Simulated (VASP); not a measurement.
Here is a VASP 6.6.1 calculation.

POSCAR

```
TaSi10O24
1.0
   -2.5104095100      4.3481568300      5.5092742100
    5.0208190300      0.0000000000      5.5092742100
    5.0208190300      8.6963136500      0.0000000000
Si Ta O
10 1 24
Direct
    0.4075080300      0.9248186100      0.0570972500
   -0.0053586900     -0.0049414700      0.2878014200
    0.5175210600      0.5000211200      0.0016196700
    0.1201955100      0.5373377500      0.4319276200
    0.6227599200      0.0709794000      0.2053019200
    0.4150811000      0.9643512200      0.5456875400
    0.9303212700      0.4358498700      0.7710264100
    0.0255115500      0.0021539200      0.7689390900
    0.1103838400      0.5695523800      0.9385962500
    0.6226264900      0.0700323400      0.7295636000
    0.5443715400      0.5117031200      0.5144808900
    0.1480596600      0.4301967000      0.3171449700
    0.5673755700      0.9579146300      0.1170273600
    0.0825170800      0.7770579200      0.3869996700
    0.5862123100      0.3035085300      0.1225870700
    0.1923220500      0.0217583100      0.1418840400
    0.6937490700      0.6081696300      0.3478465500
    0.3291206800      0.4659381300      0.4894209200
    0.8488334000      0.9727378100      0.2015393900
    0.4464534300      0.6937046700      0.0649402600
    0.8833235200      0.1445156500      0.3821407300
    0.4772465600      0.0441767100      0.3710074700
    0.9300612700      0.5228213200      0.0631498500
    0.1049774600      0.5035462200      0.7926092900
    0.5569353700      1.0024682000      0.6197144400
    0.1246195500      0.8085517600      0.8749932000
    0.6360278900      0.2956229600      0.6674245900
    0.1854619400      0.0578330300      0.6119149500
    0.7047728100      0.5286313900      0.8553340700
    0.3431271600      0.4740378800      0.9512262200
    0.8394613200      0.9476054300      0.7507338700
    0.4374630300      0.7284526400      0.5979475000
    0.9569673900      0.1943610200      0.8332041200
    0.4524908400      0.0401562500      0.8822570200
    0.9481589500      0.4976080200      0.5960095800
```

Contents of INCAR.step1:

```
SYSTEM = TaSi10O24
  PREC = Accurate
  ENCUT = 520
  EDIFF = 1E-5
  ISMEAR = -1
  SIGMA = 0.01
  LREAL = Auto
  LASPH = .True.
  NELM = 120
  ALGO = Normal
  ISIF = 2
  LWAVE = .True.
  LCHARG = .False.
  GGA = PE
  NELECT = 198.0
  NBANDS = 120
  GGA_COMPAT = .False.
```

The input INCAR.step2:

```
SYSTEM = TaSi10O24
  PREC = Accurate
  ENCUT = 520
  EDIFF = 1E-6
  ISMEAR = -1
  SIGMA = 0.01
  LREAL = Auto
  LASPH = .True.
  NELM = 120
  ALGO = Normal
  ISIF = 2
  LWAVE = .False.
  LCHARG = .False.
  GGA = PE
  LHFCALC = .True.
  HFSCREEN = 0.2079
  PRECFOCK = Fast
  ISTART = 1
  NELECT = 198.0
  NBANDS = 120
  GGA_COMPAT = .False.
```

File KPOINTS:

```
Automatic mesh
0
Gamma
  1 1 1
  0.25 0.25 0.25
```

Potentials or basis: VASP PAW PBE potentials, release 64 (Si, Ta_pv, O).

Run with:

```console
$ cat potpaw_PBE.64/Si/POTCAR potpaw_PBE.64/Ta_pv/POTCAR potpaw_PBE.64/O/POTCAR > POTCAR
$ cp INCAR.step1 INCAR
$ mpirun -np 1 vasp_std > vasp.out
$ cp INCAR.step2 INCAR
$ mpirun -np 1 vasp_std > vasp.out
```

Q: What does it give for the largest force?

A: 0.753 eV/Å.

Forces in eV/Å, atoms in the order of the input:
```
Si  -0.015  0.024  0.057
Si  -0.028 -0.045 -0.018
Si   0.014  0.075 -0.016
Si  -0.071  0.022  0.034
Si  -0.028 -0.058 -0.024
Si  -0.010 -0.007  0.006
Si  -0.008 -0.059 -0.057
Si  -0.026  0.018  0.002
Si   0.004  0.017  0.005
Si  -0.039 -0.021 -0.033
Ta  -0.030 -0.234  0.240
O    0.542  0.420  0.248
O    0.310 -0.122 -0.063
O   -0.119 -0.217 -0.146
O   -0.131 -0.192 -0.139
O   -0.186  0.229 -0.168
O    0.365  0.351 -0.557
O    0.136 -0.088  0.120
O    0.483  0.161  0.068
O   -0.070 -0.212  0.144
O   -0.606 -0.146 -0.167
O   -0.172  0.219  0.034
O   -0.421 -0.228  0.565
O    0.339  0.077 -0.323
O    0.234 -0.002 -0.085
O   -0.050 -0.346 -0.246
O   -0.150 -0.192 -0.315
O   -0.140  0.422 -0.148
O   -0.161  0.234 -0.121
O    0.309  0.023  0.131
O    0.359 -0.049  0.275
O   -0.078 -0.253  0.253
O   -0.180 -0.340  0.155
O   -0.251  0.237  0.093
O   -0.127  0.282  0.195
```

Caveat: the k points lie up to 0.92 Å⁻¹ apart, too coarse for converged energies, forces and pressures; the cell carries a net charge on a neutralising background, which shifts energy and pressure; the PAW data sets were made with another functional, which shifts forces and pressure a little.

The HSE06 single point behind this (35 atoms in its input) needed 21 min of wall time on one MPI rank of Intel Xeon 8259CL. The host was shared with other jobs.
